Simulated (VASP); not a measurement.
SrBr: single point with PBE

SrBr:

```xyz
2
Lattice="0.0000 2.9666 2.9666 2.9666 0.0000 2.9666 2.9666 2.9666 0.0000" Properties=species:S:1:pos:R:3 pbc="T T T"
Sr    0.0000    0.0000    0.0000
Br    2.9666    2.9666    2.9666
```

| Property | Result |
| --- | --- |
| Program | VASP 6.6.1 |
| Task | single point |
| Functional | PBE |
| Potentials or basis | VASP PAW PBE potentials, release 64 (Sr_sv, Br) |
| Cutoff | 400 eV |
| k mesh | 10 × 10 × 10 |
| Occupations | fermi-dirac, width 0.1 eV |
| Spin | no spin polarisation |
| Dipole correction | no |
| k mesh for the DOS | 15 × 15 × 15 |
| Occupations for the DOS | tetrahedron |
| Further INCAR settings | ALGO = Normal; EDIFF = 1e-06; NBANDS = 16 |

```
Valence electrons inside the program's atomic spheres : Sr 8.14; Br 4.96
```

Levels at points of the mesh, in eV from the Fermi level:
```csv
k point,band 7,band 8,band 9,band 10,band 11,band 12
"(0.00, 0.00, 0.00)",-5.88,-5.88,-1.01,0.33,0.33,0.33
```

Wall time 66 s on 1 thread of Intel(R) Xeon(R) Processor (Emerald Rapids), with other jobs on the host, peak memory 0.2 GiB.

Caveat: an odd number of electrons without spin polarisation forces a metal; a magnetic or distorted state may lie lower.
